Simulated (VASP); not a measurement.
A run of VASP 6.6.1:

INCAR

```
SYSTEM = Al2O3
PREC = Accurate
ENCUT = 600
EDIFF = 1E-6
ISMEAR = 0
SIGMA = 0.02
LREAL = .FALSE.
LASPH = .TRUE.
NELM = 120
ALGO = Normal
ISIF = 2
LWAVE = .FALSE.
LCHARG = .FALSE.
GGA = CA
NBANDS = 35
GGA_COMPAT = .FALSE.
```

File KPOINTS:

```
regular mesh
0
G
  6 6 6
  0 0 0
```

Contents of POSCAR:

```
Al2O3
1.0
    2.3643500276      1.3650581084      4.2967120131
   -2.3643500276      1.3650581084      4.2967120131
    0.0000000000     -2.7301162662      4.2967119974
Al O
4 6
Direct
    0.3519805806      0.3519805806      0.3519805806
    0.1480194194      0.1480194194      0.1480194194
    0.6480194194      0.6480194194      0.6480194194
    0.8519805806      0.8519805806      0.8519805806
    0.5558300473      0.9441699527      0.2500000000
    0.2500000000      0.5558300473      0.9441699527
    0.9441699527      0.2500000000      0.5558300473
    0.4441699527      0.0558300473      0.7500000000
    0.7500000000      0.4441699527      0.0558300473
    0.0558300473      0.7500000000      0.4441699527
```

Potentials or basis: VASP PAW LDA potentials, release 64 (Al, O).

Run with:

```sh
$ cat potpaw_LDA.64/Al/POTCAR potpaw_LDA.64/O/POTCAR > POTCAR
$ mpirun -np 1 vasp_std > vasp.out
```

Hardware: 1 thread of Intel Xeon 8481C, on a shared host.

Estimate the wall time of this run.

It took 2.9 min on 1 thread of Intel Xeon 8481C, with other jobs on the host, peak memory 0.24 GiB. Counts: scf iterations 12, k points 32.
